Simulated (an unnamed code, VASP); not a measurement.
HC12 in VASP and in the unnamed code

Contents of INCAR:

```
PREC = Accurate
ENCUT = 520
EDIFF = 1E-7
ISMEAR = 0
SIGMA = 0.05
LREAL = Auto
LASPH = T
NELM = 100
ALGO = Normal
ISIF = 2
LWAVE = F
LCHARG = T
LDIPOL = T
IDIPOL = 3
DIPOL = 0.5 0.5 0.289
GGA = PE
LELF = T
LVHAR = T
LVACPOTAV = T
NBANDS = 68
```

The input KPOINTS:

```
Automatic mesh
0
Gamma
  5 5 1
```

POSCAR

```
HC12
1.0
    5.0509324483      0.0000000000      0.0000000000
    0.0000000000      5.0509324483      0.0000000000
    0.0000000000      0.0000000000     22.3754933530
C H
24 2
Direct
    0.0000000000      0.2500000000      0.1787670080
    0.0000000000      0.7500000000      0.1787670080
    0.5000000000      0.2500000000      0.1787670080
    0.5000000000      0.7500000000      0.1787670080
    0.0000000000      0.0000000000      0.2186716990
    0.0000000000      0.5000000000      0.2186716990
    0.5000000000      0.0000000000      0.2186716990
    0.5000000000      0.5000000000      0.2186716990
    0.2500000000      0.0000000000      0.2585763899
    0.2500000000      0.5000000000      0.2585763899
    0.7500000000      0.0000000000      0.2585763899
    0.7500000000      0.5000000000      0.2585763899
    0.2500000000      0.2500000000      0.2976014419
    0.2500000000      0.7500000000      0.2976014419
    0.7500000000      0.2500000000      0.2976014419
    0.7500000000      0.7500000000      0.2976014419
    0.0000000000      0.2500000000      0.3394883053
    0.0000000000      0.7500000000      0.3394883053
    0.5000000000      0.2500000000      0.3394883053
    0.5000000000      0.7500000000      0.3394883053
    0.0000000000      0.0000000000      0.3743154719
    0.0000000000      0.5000000000      0.3743154719
    0.5000000000      0.0000000000      0.3743154719
    0.5000000000      0.5000000000      0.3743154719
    0.8830908934      0.3750000000      0.4230294816
    1.1169091066      0.3750000000      0.4230294816
```

Input for the unnamed code:

```yaml
crystal:
  lattice:
    - [5.0509324483, 0.0, 0.0]
    - [0.0, 5.0509324483, 0.0]
    - [0.0, 0.0, 22.375493353]
  atoms:
    - { symbol: C, position: [0.0, 0.25, 0.178767008] }
    - { symbol: C, position: [0.0, 0.75, 0.178767008] }
    - { symbol: C, position: [0.5, 0.25, 0.178767008] }
    - { symbol: C, position: [0.5, 0.75, 0.178767008] }
    - { symbol: C, position: [0.0, 0.0, 0.218671699] }
    - { symbol: C, position: [0.0, 0.5, 0.218671699] }
    - { symbol: C, position: [0.5, 0.0, 0.218671699] }
    - { symbol: C, position: [0.5, 0.5, 0.218671699] }
    - { symbol: C, position: [0.25, 0.0, 0.2585763899] }
    - { symbol: C, position: [0.25, 0.5, 0.2585763899] }
    - { symbol: C, position: [0.75, 0.0, 0.2585763899] }
    - { symbol: C, position: [0.75, 0.5, 0.2585763899] }
    - { symbol: C, position: [0.25, 0.25, 0.2976014419] }
    - { symbol: C, position: [0.25, 0.75, 0.2976014419] }
    - { symbol: C, position: [0.75, 0.25, 0.2976014419] }
    - { symbol: C, position: [0.75, 0.75, 0.2976014419] }
    - { symbol: C, position: [0.0, 0.25, 0.3394883053] }
    - { symbol: C, position: [0.0, 0.75, 0.3394883053] }
    - { symbol: C, position: [0.5, 0.25, 0.3394883053] }
    - { symbol: C, position: [0.5, 0.75, 0.3394883053] }
    - { symbol: C, position: [0.0, 0.0, 0.3743154719] }
    - { symbol: C, position: [0.0, 0.5, 0.3743154719] }
    - { symbol: C, position: [0.5, 0.0, 0.3743154719] }
    - { symbol: C, position: [0.5, 0.5, 0.3743154719] }
    - { symbol: H, position: [0.8830908934, 0.375, 0.4230294816] }
    - { symbol: H, position: [1.1169091066, 0.375, 0.4230294816] }
basis:
  ecutwfc: 420
kpoints:
  mp_grid: { grid: [5, 5, 1] }
hamiltonian:
  xc: pbe
  pseudopotentials: { kind: paw, paw: { folder: soft_1 } }
scf:
  occupations: { method: gaussian, width: 0.05 }
output:
  forces: true
  eigenvalues: true
efield:
  axis: 3
  dipole_correction: true
  ramp_width: 0.04
```

Alike in both runs: task single point; functional PBE; k mesh 5 × 5 × 1; occupations gaussian, width 0.05 eV; no spin polarisation.

|  | VASP | unnamed code |
| --- | --- | --- |
| version | VASP 6.6.1 | unnamed code |
| potentials or method | VASP PAW PBE potentials, release 64 (C, H) | scalar-relativistic, plane waves, PAW |
| plane-wave cutoff (eV) | 520 | 420 |
| valence electrons in the cell | 98 | 98 |

```csv
,VASP,unnamed code,unnamed code less VASP
gap on the k mesh at the Fermi level (eV),none,none,-
rms of the force components (eV/Å),1.153,1.154,+0.0014
"work function, face that differs most (eV)",5.40,5.41,+0.002
```

Atom by atom the forces differ by 0.013 eV/Å (rms over components). A gap of «none» marks a metal or a gap that the smearing closes.

Run times:

- unnamed code: 43 s of wall time on 2 threads of an Arm Neoverse N1, started by `dft run input.yaml --threads 2 --pin off --max-ram 6144MiB --backend cpu --events-out ev --progress --plain --runs-dir out`.

Each time is that of a single run on a host shared with other jobs, which can slow it. A run may also have computed things that aren't shown. The unnamed code was a development build.
